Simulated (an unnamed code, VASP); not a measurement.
# Mg3BiSb: VASP beside the unnamed code

```xyz
5
Lattice="4.6067 0.0000 0.0000 -2.3034 3.9896 0.0000 0.0000 0.0000 7.2753" Properties=species:S:1:pos:R:3 pbc="T T T"
Mg    0.0000    0.0000    0.0414
Mg    0.0000    2.6597    2.6570
Mg    2.3034    1.3299    4.5485
Sb    2.3034    1.3299    1.6355
Bi    0.0000    2.6597    5.6681
```

Alike in both runs: task single point; functional PBE; k mesh 6 × 6 × 4; occupations fermi-dirac, width 0.02 eV; no spin polarisation.

```csv
,VASP,unnamed code
version,VASP 6.6.1,unnamed code
potentials or method,"VASP PAW PBE potentials, release 64 (Mg, Sb, Bi_d)","plane waves, PAW"
plane-wave cutoff (eV),520,420
valence electrons in the cell,26,60
```

```csv
,VASP,unnamed code,unnamed code less VASP
pressure (GPa),1.3,1.3,+0.05
rms of the force components (eV/Å),0.026,0.023,-0.0038
```

Atom by atom the forces differ by 0.007 eV/Å (rms over components). VASP's potentials hold 26 valence electrons a cell and the unnamed code's 60, so a difference there can come from the potentials and not from the codes.

Neither program's run includes spin-orbit coupling.

Run times:

|  | VASP | unnamed code |
| --- | --- | --- |
| wall time | not given | 5.4 s |
| run on | 1 core | 2 threads |
| processor | virtual AMD Turin | Arm Neoverse V1 |
| launch command | `mpirun -np 1 vasp_std > vasp.out` | `dft run input.yaml --threads 2 --pin off --max-ram 3686MiB --backend cpu --events-out ev --progress --plain --runs-dir out` |

Each run was timed once on a host shared with other jobs, which can slow it. A run may also have computed things that aren't shown. The unnamed code was a development build.
